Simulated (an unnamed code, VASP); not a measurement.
This is a calculation of Lu for VASP 6.6.1.

File POSCAR:

```
Lu
1.0
   -1.9541071088      1.9541071088      1.9541071088
    1.9541071088     -1.9541071088      1.9541071088
    1.9541071088      1.9541071088     -1.9541071088
Lu
1
Direct
    0.0000000000      0.0000000000      0.0000000000
```

File INCAR.step1:

```
SYSTEM = Lu
PREC = Accurate
ENCUT = 600
ISMEAR = -1
SIGMA = 0.05
LREAL = .FALSE.
LASPH = .TRUE.
NELM = 60
GGA = PE
ALGO = Normal
EDIFF = 1E-4
LWAVE = .TRUE.
LCHARG = .FALSE.
```

File INCAR.step2:

```
SYSTEM = Lu
PREC = Accurate
ENCUT = 600
EDIFF = 1E-7
ISMEAR = -1
SIGMA = 0.05
LREAL = .FALSE.
LASPH = .TRUE.
NELM = 60
ALGO = Normal
ISIF = 3
LWAVE = .FALSE.
LCHARG = .FALSE.
METAGGA = R2SCAN
LMIXTAU = .TRUE.
LUSE_VDW = .TRUE.
IVDW_NL = 2
BPARAM = 11.95
CPARAM = 0.0093
IBRION = 2
NSW = 60
EDIFFG = -0.01
ISTART = 1
```

KPOINTS

```
Automatic mesh
0
G
  10 10 10
  0 0 0
```

Potentials or basis: VASP PAW PBE potentials, release 64 (Lu).

Launch:

```sh
$ cat potpaw_PBE.64/Lu/POTCAR > POTCAR
$ cp INCAR.step1 INCAR
$ mpirun -np 1 vasp_std > vasp.out
$ cp INCAR.step2 INCAR
$ mpirun -np 1 vasp_std > vasp.out
```

Translate it to the unnamed code. Potentials there: unnamed-code PAW.

As run (the cutoff follows the program's own potentials):

File input.yaml:

```yaml
crystal:
  lattice:
    - [-1.9541071088, 1.9541071088, 1.9541071088]
    - [1.9541071088, -1.9541071088, 1.9541071088]
    - [1.9541071088, 1.9541071088, -1.9541071088]
  atoms:
    - { symbol: Lu, position: [0.0, 0.0, 0.0] }
hamiltonian:
  xc: r2scan
  pseudopotentials: { kind: paw }
  dispersion: rvv10
kpoints:
  mp_grid: { grid: [10, 10, 10] }
scf:
  occupations: { method: fermi_dirac, width: 0.05 }
output:
  forces: true
  stress: true
  eigenvalues: true
relax:
  f_tol: 0.01
  max_steps: 40
  cell: { stress_tol: 0.05 }
```

Potentials or basis: unnamed-code PAW.

The run is started by

```sh
$ dft run input.yaml --threads 2 --pin off --max-ram 5632MiB --backend cpu --events-out ev --progress --plain --runs-dir out
```

Both were run:

|  | VASP | unnamed code | unnamed code less VASP |
| --- | --- | --- | --- |
| gap on the k mesh at the Fermi level, each at its own relaxed structure (eV) | none | none | - |
| relaxed volume (Å³/atom) | 29.10 | 28.97 | -0.126 |
| relaxed length of the cell vector where the two differ most in proportion (Å) | 3.356 | 3.351 | -0.0049 |

VASP's potentials were made for PBE, not for r2SCAN. A gap of «none» marks a metal or a gap that the smearing closes.

Spin-orbit coupling is off throughout. Noted on the unnamed code's run: the plane-wave basis is chosen anew once the cell has moved, so the energies of steps on either side of that aren't comparable.

Run times:

|  | VASP | unnamed code |
| --- | --- | --- |
| wall time | not given | 7.8 s |
| run on | 1 core | 2 threads |
| processor | Intel Xeon 6975P-C (Granite Rapids) | Intel Xeon Platinum 8488C (Sapphire Rapids) |
| launch command | `mpirun -np 1 vasp_std > vasp.out` | `dft run input.yaml --threads 2 --pin off --max-ram 5632MiB --backend cpu --events-out ev --progress --plain --runs-dir out` |

Each run was timed once on a shared host, so it is rough. The unnamed code's time covers its whole relaxation, of 3 steps. The unnamed code was a development build. These times show the scale of the cost.
